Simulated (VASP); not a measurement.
# Pt (R-3m) in VASP: further runs

Pt is run at these levels: LDA; tasks: single point.

Program: VASP 6.6.1. These are calculated values, not measurements. Logs are shortened: lines on timing, memory, paths and dates and some standing lists are left out, and cuts for length are marked.

**1. The cell of the first run**

The structure is trigonal, space group R-3m (No. 166). The conventional cell has a = 3.934 Å, b = 3.934 Å, c = 2.938 Å, α = 90.00°, β = 90.00°, γ = 120.00°. Pt (site symmetry -3m) has 14 Pt at 2.47 to 3.00 Å within 3.3 Å.

**2. Single point, LDA (13.12 Å³/atom)**

Contents of INCAR:

```
SYSTEM = Pt
ALGO = Fast ; EDIFF = 1E-6
ENCUT = 520 ; ISIF = 2
ISMEAR = 0 ; LASPH = .True.
LCHARG = .False. ; LREAL = .False.
LWAVE = .False. ; NBANDS = 11
NELM = 60 ; PREC = Accurate
SIGMA = 0.15
```

Contents of KPOINTS:

```
k-points
0
Gamma
  22 22 22
  0 0 0
```

Contents of POSCAR:

```
Pt
1.0
   -1.2891187128      1.4925515299      1.4925515299
    1.4925515299     -1.2891187128      1.4925515299
    1.4925515299      1.4925515299     -1.2891187128
Pt
1
Direct
    0.0000000000      0.0000000000      0.0000000000
```

Potentials or basis: VASP PAW LDA potentials, release 64 (Pt).

Started as:

```bash
$ cat potpaw_LDA.64/Pt/POTCAR > POTCAR
$ mpirun -np 1 vasp_std > vasp.out
```

OUTCAR:

```text
SYSTEM = Pt
   EDIFF = 1E-6
   ENCUT = 520
   ISIF = 2
   ISMEAR = 0
   LASPH = .True.
   LREAL = .False.
   NELM = 60
   PREC = Accurate

 ion  position               nearest neighbor table
   1  0.000  0.000  0.000-

  LATTYP: Found a trigonal (rhomboedric) cell.
 ALAT       =     2.4733069350
 COS(alpha) =    -0.2648972803

  Lattice vectors:

 A1 = (  -1.2891187128,   1.4925515299,   1.4925515299)
 A2 = (   1.4925515299,  -1.2891187128,   1.4925515299)
 A3 = (   1.4925515299,   1.4925515299,  -1.2891187128)

Analysis of symmetry for initial positions (statically):
=====================================================================
 Subroutine PRICEL returns:
 Original cell was already a primitive cell.

 Routine SETGRP: Setting up the symmetry group for a
 trigonal (rhombohedral) supercell.

 Subroutine GETGRP returns: Found 12 space group operations
 (whereof 12 operations were pure point group operations)
 out of a pool of 12 trial point group operations.

The static configuration has the point symmetry D_3d.

Analysis of symmetry for dynamics (positions and initial velocities):
=====================================================================
 Subroutine PRICEL returns:
 Original cell was already a primitive cell.

 Routine SETGRP: Setting up the symmetry group for a
 trigonal (rhombohedral) supercell.

 Subroutine GETGRP returns: Found 12 space group operations
 (whereof 12 operations were pure point group operations)
 out of a pool of 12 trial point group operations.

The dynamic configuration has the point symmetry D_3d.

 Subroutine INISYM returns: Found 12 space group operations
 (whereof 12 operations are pure point group operations),
 and found     1 'primitive' translations

----------------------------------------------------------------------------------------

                                     Primitive cell

  volume of cell :      13.1230

  direct lattice vectors                    reciprocal lattice vectors
    -1.289118713  1.492551530  1.492551530    -0.043121467  0.316374775  0.316374775
     1.492551530 -1.289118713  1.492551530     0.316374775 -0.043121467  0.316374775
     1.492551530  1.492551530 -1.289118713     0.316374775  0.316374775 -0.043121467

  length of vectors
     2.473306935  2.473306935  2.473306935     0.449494669  0.449494669  0.449494669

  position of ions in fractional coordinates (direct lattice)
     0.000000000  0.000000000  0.000000000

  ion indices of the primitive-cell ions
   primitive index   ion index
                 1           1

----------------------------------------------------------------------------------------

 KPOINTS: k-points

Automatic generation of k-mesh.
 Grid dimensions read from file:
 generate k-points for:   22   22   22

 Generating k-lattice:

  Cartesian coordinates                     Fractional coordinates (reciprocal lattice)
    -0.001960067  0.014380672  0.014380672     0.045454545  0.000000000  0.000000000
     0.014380672 -0.001960067  0.014380672     0.000000000  0.045454545  0.000000000
     0.014380672  0.014380672 -0.001960067    -0.000000000 -0.000000000  0.045454545

  Length of vectors
     0.020431576  0.020431576  0.020431576

  Shift w.r.t. Gamma in fractional coordinates (k-lattice)
     0.000000000  0.000000000  0.000000000

 Subroutine IBZKPT returns following result:
 ===========================================

 Found   1024 irreducible k-points:

 Following reciprocal coordinates:
            Coordinates               Weight
  0.000000  0.000000  0.000000      1.000000
  0.045455 -0.000000 -0.000000      6.000000
  0.090909 -0.000000 -0.000000      6.000000
  0.136364  0.000000  0.000000      6.000000
  0.181818 -0.000000 -0.000000      6.000000
  0.227273  0.000000  0.000000      6.000000
[... 16 lines left out ...]
  0.500000  0.045455  0.000000     12.000000
 -0.454545  0.045455  0.000000     12.000000
 [... further k-points ...]
   k-points           NKPTS =   1024   k-points in BZ     NKDIM =   1024   number of bands    NBANDS=     11
   number of dos      NEDOS =    301   number of ions     NIONS =      1
   total plane-waves  NPLWV =   5832
   dimension x,y,z NGX =    18 NGY =   18 NGZ =   18
   dimension x,y,z NGXF=    36 NGYF=   36 NGZF=   36
   ions per type =               1
   NGX,Y,Z   is equivalent  to a cutoff of  12.10, 12.10, 12.10 a.u.
   NGXF,Y,Z  is equivalent  to a cutoff of  24.20, 24.20, 24.20 a.u.
 SYSTEM =  Pt
   PREC   = accura    normal or accurate (medium, high low for compatibility)
   ISTART =      0    job   : 0-new  1-cont  2-samecut
   ICHARG =      2    charge: 1-file 2-atom 10-const
   ISPIN  =      1    spin polarized calculation?
   LNONCOLLINEAR =      F non collinear calculations
   LSORBIT =      F    spin-orbit coupling
   LASPH  =      T    aspherical Exc in radial PAW
   ENCUT  =  520.0 eV  38.22 Ry    6.18 a.u.   4.60  4.60  4.60*2*pi/ulx,y,z
   NELM   =     60;   NELMIN=  2; NELMDL= -5     # of ELM steps
   EDIFF  = 0.1E-05   stopping-criterion for ELM
   LREAL  =      F    real-space projection
   EDIFFG = 0.1E-04   stopping-criterion for IOM
   NSW    =      0    number of steps for IOM
   IBRION =     -1    ionic relax: 0-MD 1-quasi-New 2-CG
   NFREE  =      0    steps in history (QN), initial steepest desc. (CG)
   ISIF   =      2    stress and relaxation
   ISYM   =      2    0-nonsym 1-usesym 2-fastsym
   POTIM  = 0.5000    time-step for ionic-motion
   TEBEG  =    0.0;   TEEND  =   0.0 temperature during run
   PSTRESS=    0.0 pullay stress
   NELECT =      10.0000    total number of electrons
   NUPDOWN=      -1.0000    fix difference up-down
   EMIN   =  10.00;   EMAX   =-10.00  energy-range for DOS
   EFERMI =   0.00;   METHOD = LEGACY
   ISMEAR =     0;   SIGMA  =   0.15  broadening in eV -4-tet -1-fermi 0-gaus
   EFERMI_NEDOS =   21; number of points for ismear=-14 and -15
   IALGO  =     68    algorithm
   IMIX   =      4    mixing-type and parameters
     AMIX     =   0.40;   BMIX     =  1.00
     AMIX_MAG =   1.60;   BMIX_MAG =  1.00
  volume/ion in A,a.u.               =      13.12        88.56
  Fermi-wavevector in a.u.,A,eV,Ry     =   1.495307  2.825721 30.421864  2.235944
  Thomas-Fermi vector in A             =   2.607469
   LORBIT       =      0    0 simple, 1 ext, 2 COOP (PROOUT), +10 PAW based schemes
   GGA     = CA    functional components
   LHFCALC =     F    Hartree Fock is set to
   AEXX    =    0.0000 exact exchange contribution
   IVDW    =     0    specifies the selected vdW correction
   LEPSILON=     F    determine dielectric tensor
   LRPA    =     F    only Hartree local field effects (RPA)
 non-spin polarized calculation
 RMM-DIIS sequential band-by-band and
 Gauss-broadening in eV      SIGMA  =   0.15
  energy-cutoff  :      520.00
  volume of cell :       13.12
 maximum number of plane-waves:       373
   NGX =  9   NGY =  9   NGZ =  9

 number of electron      10.0000001 magnetization

 Free energy of the ion-electron system (eV)
  ---------------------------------------------------
  ext. energy  EPLUGINS =         0.00000000
  ---------------------------------------------------
  free energy    TOTEN  =        -6.68930082 eV

  energy without entropy =       -6.67776145  energy(sigma->0) =       -6.68353113

 E-fermi :  13.6200     XC(G=0): -14.4623

 val. band max:       13.6193113324   @ k =  -0.3636   0.0909   0.0455
 cond. band min:      13.6201656960   @ k =  -0.3636   0.2727   0.0455
 fundamental gap:      0.0008543636
 Fermi energy:        13.6199733347

 k-point     1 :       0.0000    0.0000    0.0000
  band No.  band energies     occupation
      1       2.2057      2.00000
      2       7.5753      2.00000
      3       7.5753      2.00000
      4      11.3975      2.00000
      5      13.0478      2.00000
      6      13.0478      2.00000
      7      29.4983      0.00000
      8      29.4983      0.00000
      9      33.3511      0.00000
     10      40.5933      0.00000
     11      43.3408      0.00000

 k-point     2 :       0.0455   -0.0000   -0.0000
  band No.  band energies     occupation
      1       2.2956      2.00000
      2       7.5621      2.00000
      3       7.6165      2.00000
      4      11.4065      2.00000
      5      13.0184      2.00000
      6      13.0319      2.00000
      7      29.5898      0.00000
      8      29.6100      0.00000
      9      33.4250      0.00000
     10      39.7599      0.00000
     11      42.6228      0.00000

 k-point     3 :       0.0909   -0.0000   -0.0000
  band No.  band energies     occupation
      1       2.5576      2.00000
      2       7.5220      2.00000
      3       7.7346      2.00000
      4      11.4388      2.00000
      5      12.9477      2.00000
      6      12.9909      2.00000
      7      29.8428      0.00000
      8      29.8682      0.00000
      9      33.6261      0.00000
     10      38.2047      0.00000
     11      41.3782      0.00000

 k-point     4 :       0.1364    0.0000    0.0000
  band No.  band energies     occupation
      1       2.9678      2.00000
      2       7.4544      2.00000
      3       7.9156      2.00000
      4      11.5125      2.00000
      5      12.8770      2.00000
      6      12.9423      2.00000
      7      30.0056      0.00000
      8      30.1866      0.00000
      9      33.8929      0.00000
     10      36.8132      0.00000
     11      40.3545      0.00000
[... 239 lines left out ...]
 k-point    22 :       0.4545    0.0455   -0.0000
  band No.  band energies     occupation
      1       5.1493      2.00000
      2       6.7188      2.00000
      3      12.0678      2.00000
      4      12.8907      2.00000
      5      13.4944      1.76353
      6      14.2664      0.00000
      7      21.1229      0.00000
      8      28.2066      0.00000
      9      32.2665      0.00000
     10      41.0815      0.00000
     11      41.5002      0.00000

 k-point    23 :       0.5000    0.0455    0.0000
  band No.  band energies     occupation
      1       5.1608      2.00000
      2       6.7205      2.00000
      3      11.8896      2.00000
      4      12.9635      2.00000
      5      13.4208      1.93954
      6      14.5588      0.00000
      7      21.0469      0.00000
      8      28.2097      0.00000
      9      32.2621      0.00000
     10      40.0536      0.00000
     11      41.6551      0.00000

 k-point    24 :      -0.4545    0.0455    0.0000
  band No.  band energies     occupation
      1       5.1714      2.00000
      2       6.7653      2.00000
      3      11.2770      2.00000
      4      13.0209      2.00000
      5      13.2482      1.99954
      6      14.5539      0.00000
      7      21.6498      0.00000
      8      28.4358      0.00000
      9      32.8134      0.00000
     10      38.6706      0.00000
     11      41.5162      0.00000

 [... further k-points ...]

------------------------ aborting loop because EDIFF is reached ----------------------------------------

  FORCE on cell =-STRESS in cart. coord.  units (eV):
  Direction    XX          YY          ZZ          XY          YZ          ZX
  --------------------------------------------------------------------------------------
  -------------------------------------------------------------------------------------
  Total        5.9026798      5.9026798      5.9026798     -1.5677009     -1.5677009     -1.5677009
  in kB      720.6537953    720.6537953    720.6537953   -191.3994409   -191.3994409   -191.3994409
  external PRESSURE =     720.6537953 kB  Pullay stress =       0.0000000 kB

 VOLUME and BASIS-vectors are now :
 -----------------------------------------------------------------------------
  energy-cutoff  :      520.00
  volume of cell :       13.12
      direct lattice vectors                 reciprocal lattice vectors
    -1.289118713  1.492551530  1.492551530    -0.043121467  0.316374775  0.316374775
     1.492551530 -1.289118713  1.492551530     0.316374775 -0.043121467  0.316374775
     1.492551530  1.492551530 -1.289118713     0.316374775  0.316374775 -0.043121467

 POSITION                                       TOTAL-FORCE (eV/Angst)
 -----------------------------------------------------------------------------------
      0.00000      0.00000      0.00000        -0.000000      0.000000     -0.000000
 -----------------------------------------------------------------------------------
    total drift:                                0.000000     -0.000000     -0.000000

  FREE ENERGIE OF THE ION-ELECTRON SYSTEM (eV)
  ---------------------------------------------------
  free  energy   TOTEN  =        -6.6893008182 eV

  energy  without entropy=       -6.6777614467  energy(sigma->0) =       -6.68353113
```

Run time: 1.9 min. Hardware: 1 thread of Intel Xeon Platinum 8375C at 2.90GHz (Ice Lake), shared host; peak memory 0.25 GiB.

What came out:

```
Free energy            : -6.6893 eV
Pressure               : 72.1 GPa
Band gap on the k mesh : zero (bands 5 and 6 overlap by 3.47 eV)
```

Caveat: the cell stands under pressure; spin-orbit coupling is left out, which moves the levels of the heavy elements.

**3. Single point, LDA (13.72 Å³/atom)**

This run uses another cell than the first one, of 13.72 Å³/atom.

Contents of INCAR:

```
ALGO     = Fast           # electronic algorithm
EDIFF    = 1E-6           # SCF threshold, eV
ENCUT    = 520            # plane-wave cutoff, eV
ISIF     = 2              # what is computed and relaxed
ISMEAR   = 0              # smearing method
LASPH    = True           # aspherical terms in the spheres
LCHARG   = False          # write CHGCAR
LREAL    = False          # projectors in reciprocal space
LWAVE    = False          # write WAVECAR
NBANDS   = 11             # bands
NELM     = 80             # most SCF steps
PREC     = Accurate       # precision mode
SIGMA    = 0.15           # smearing width, eV
```

Contents of KPOINTS:

```
k-points
0
Gamma
  22 22 22
```

Contents of POSCAR:

```
Pt
1.0
   -1.9092092718      1.5333919696      1.5333919696
    1.5333919696     -1.9092092718      1.5333919696
    1.5333919696      1.5333919696     -1.9092092718
Pt
1
Direct
    0.0000000000      0.0000000000      0.0000000000
```

Potentials or basis: VASP PAW LDA potentials, release 64 (Pt).

Started as:

```bash
$ cat potpaw_LDA.64/Pt/POTCAR > POTCAR
$ mpirun -np 1 vasp_std > vasp.out
```

Run time: 2.8 min. Hardware: 1 thread of Intel Xeon Platinum 8375C at 2.90GHz (Ice Lake), shared host; peak memory 0.27 GiB.

Results (log left out):

- Free energy: -3.6913 eV
- Pressure: 140.4 GPa
- Band gap on the k mesh: zero (bands 5 and 6 overlap by 6.42 eV)

Stress tensor (GPa, compression positive):
```
140.39 126.17 126.17
126.17 140.39 126.17
126.17 126.17 140.39
```

Levels at points of the mesh, in eV from the Fermi level:
| k point | band 3 | band 4 | band 5 | band 6 | band 7 | band 8 |
| --- | --- | --- | --- | --- | --- | --- |
| (0.00, 0.00, 0.00) | -5.55 | -5.55 | 0.98 | 0.98 | 11.74 | 15.72 |
| (0.50, 0.00, 0.00) | -3.17 | -2.64 | 0.18 | 2.37 | 11.59 | 14.54 |
| (0.50, 0.50, 0.00) | -2.79 | -2.01 | 1.08 | 1.50 | 2.19 | 9.28 |
| (0.50, 0.50, 0.50) | -1.72 | -1.72 | 2.37 | 7.90 | 7.90 | 10.74 |

Caveat: the cell stands under pressure; spin-orbit coupling is left out, which moves the levels of the heavy elements.

**4. Single point, LDA (13.72 Å³/atom)**

This run uses another cell than the first one, of 13.72 Å³/atom.

Contents of INCAR:

```
  PREC = Accurate
  ENCUT = 520
  EDIFF = 1E-6
  ISMEAR = 0
  SIGMA = 0.15
  LREAL = False
  LASPH = True
  NELM = 60
  ALGO = Fast
  ISIF = 2
  LWAVE = False
  LCHARG = False
  NBANDS = 11
```

Contents of KPOINTS:

```
regular mesh
0
Gamma
  22 22 22
```

Contents of POSCAR:

```
Pt
1.0
   -0.6902655029      1.6248963382      1.6248963382
    1.6248963382     -0.6902655029      1.6248963382
    1.6248963382      1.6248963382     -0.6902655029
Pt
1
Direct
    0.0000000000      0.0000000000      0.0000000000
```

Started as:

```bash
$ cat potpaw_LDA.64/Pt/POTCAR > POTCAR
$ mpirun -np 1 vasp_std > vasp.out
```

Wall time 1.9 min (1 thread of Intel Xeon Platinum 8375C at 2.90GHz (Ice Lake), shared host); peak memory 0.25 GiB.

The run converged. Its results:

```yaml
Free_energy: -6.2686 eV
Pressure: 85.0 GPa
Band_gap_on_the_k_mesh: zero (bands 5 and 6 overlap by 5.36 eV)
```

Stress tensor (GPa, compression positive):
```
85.04  1.80  1.80
 1.80 85.04  1.80
 1.80  1.80 85.04
```

Levels at points of the mesh, in eV from the Fermi level:
```csv
k point,band 1,band 2,band 3,band 4,band 5,band 6,band 7,band 8,band 9,band 10
"(0.00, 0.00, 0.00)",-11.22,-8.29,-8.29,0.48,0.48,0.62,15.62,17.05,17.05,24.32
"(0.50, 0.00, 0.00)",-8.11,-7.49,-2.81,-2.55,-1.78,0.84,6.52,16.20,20.19,22.67
"(0.50, 0.50, 0.00)",-8.85,-6.75,-2.18,-1.94,3.06,3.79,5.48,13.09,16.00,21.04
"(0.50, 0.50, 0.50)",-7.89,-7.04,-7.04,3.26,3.26,8.12,10.72,13.11,13.11,20.01
```

Caveat: the cell stands under pressure; spin-orbit coupling is left out, which moves the levels of the heavy elements.

(Continued in part 2 of 2.)
